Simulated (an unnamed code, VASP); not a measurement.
# One calculation of AlP, two programs

File INCAR:

```
SYSTEM = AlP
  PREC = Accurate
  ENCUT = 500
  EDIFF = 1E-6
  ISMEAR = -1
  SIGMA = 0.05
  LREAL = .False.
  LASPH = .True.
  NELM = 120
  ALGO = Normal
  ISIF = 2
  LWAVE = .False.
  LCHARG = .True.
  GGA = PE
  LELF = .True.
  LVHAR = .True.
  NBANDS = 11
  GGA_COMPAT = .False.
```

The input KPOINTS:

```
regular mesh
0
Gamma
  8 8 8
  0 0 0
```

Contents of POSCAR:

```
AlP
1.0
    0.0000000000      2.6886644034      2.6886644034
    2.6886644034      0.0000000000      2.6886644034
    2.6886644034      2.6886644034      0.0000000000
P Al
1 1
Direct
    0.7500000000      0.7500000000      0.7500000000
    0.0000000000      0.0000000000      0.0000000000
```

Contents of input.yaml:

```yaml
crystal:
  lattice:
    - [0.0, 2.6886644034, 2.6886644034]
    - [2.6886644034, 0.0, 2.6886644034]
    - [2.6886644034, 2.6886644034, 0.0]
  atoms:
    - { symbol: P, position: [0.75, 0.75, 0.75] }
    - { symbol: Al, position: [0.0, 0.0, 0.0] }
hamiltonian:
  xc: pbe
  pseudopotentials: { kind: paw }
kpoints:
  mp_grid: { grid: [8, 8, 8] }
scf:
  occupations: { method: fermi_dirac, width: 0.05 }
output:
  forces: true
  stress: true
  eigenvalues: true
```

Alike in both runs: task single point; functional PBE; k mesh 8 × 8 × 8; occupations fermi-dirac, width 0.05 eV; no spin polarisation.

|  | VASP | unnamed code |
| --- | --- | --- |
| version | VASP 6.6.1 | unnamed code |
| potentials or method | VASP PAW PBE potentials, release 64 (P, Al) | unnamed-code PAW |
| plane-wave cutoff (eV) | 500 | 420 |
| valence electrons in the cell | 8 | 8 |

```tsv
	VASP	unnamed code	unnamed code less VASP
gap on the k mesh at the Fermi level (eV)	1.48	1.49	+0.002
least direct gap on the mesh (eV)	3.68	3.68	-0.001
pressure (GPa)	6.8	6.9	+0.11
```

How long it took:

- unnamed code: 0.91 s of wall time on 1 thread of an Intel Xeon at 2.3 GHz, started by `dft run input.yaml --threads 1 --pin off --max-ram 3584MiB --backend cpu --events-out ev --progress --plain --runs-dir out`.

Each time is that of a single run on a shared host, so it is rough. A run may also have computed things that aren't shown. The unnamed code was a development build. These times show the scale of the cost.
